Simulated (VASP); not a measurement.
Wanted: the native input for a VASP 6.6.1 run.

```
Task                   : single point
Functional             : PBEsol
Potentials or basis    : VASP PAW PBE potentials, release 64 (Fe_sv)
Cutoff                 : 600 eV
k mesh                 : 10 × 10 × 10
Occupations            : gaussian, width 0.1 eV
Spin                   : no spin polarisation
Dipole correction      : no
Second run             : valence_matched
Further INCAR settings : ALGO = Normal; EDIFF = 1e-06; NBANDS = 23
```

The structure of Fe lies in POSCAR:

```
Fe
1.0
   -1.2257060327      1.2257060327      3.6252759088
    1.2257060327     -1.2257060327      3.6252759088
    1.2257060327      1.2257060327     -3.6252759088
Fe
2
Direct
    0.8517717394      0.8517717394      0.0000000000
    0.1482282606      0.1482282606      0.0000000000
```

The input as run:

INCAR

```
SYSTEM = Fe
ALGO = Normal
EDIFF = 1E-6
ENCUT = 600
GGA = PS
GGA_COMPAT = .False.
ISIF = 2
ISMEAR = 0
LASPH = .True.
LCHARG = .True.
LELF = .True.
LREAL = .False.
LVHAR = .True.
LWAVE = .False.
NBANDS = 23
NELM = 120
PREC = Accurate
SIGMA = 0.1
```

KPOINTS

```
k-points
0
Gamma
  10 10 10
  0 0 0
```

Potentials or basis: VASP PAW PBE potentials, release 64 (Fe_sv).

The run is started by

```bash
$ cat potpaw_PBE.64/Fe_sv/POTCAR > POTCAR
$ mpirun -np 1 vasp_std > vasp.out
```

It gave:

* Pressure: -3.8 GPa
* Largest force: 0.026 eV/Å
* Band gap on the k mesh: zero (band 16 reaches 13.82 eV, above the bottom of band 17 at 11.68 eV)

Caveat: the k points lie up to 0.36 Å⁻¹ apart; the PAW data sets were made with another functional, which shifts forces and pressure a little; the run has no spin polarisation.

Run time: 110 s on 1 thread of Intel(R) Xeon(R) Platinum 8259CL CPU @ 2.50GHz (Skylake/Cascade Lake), on a shared host, peak memory 0.2 GiB.
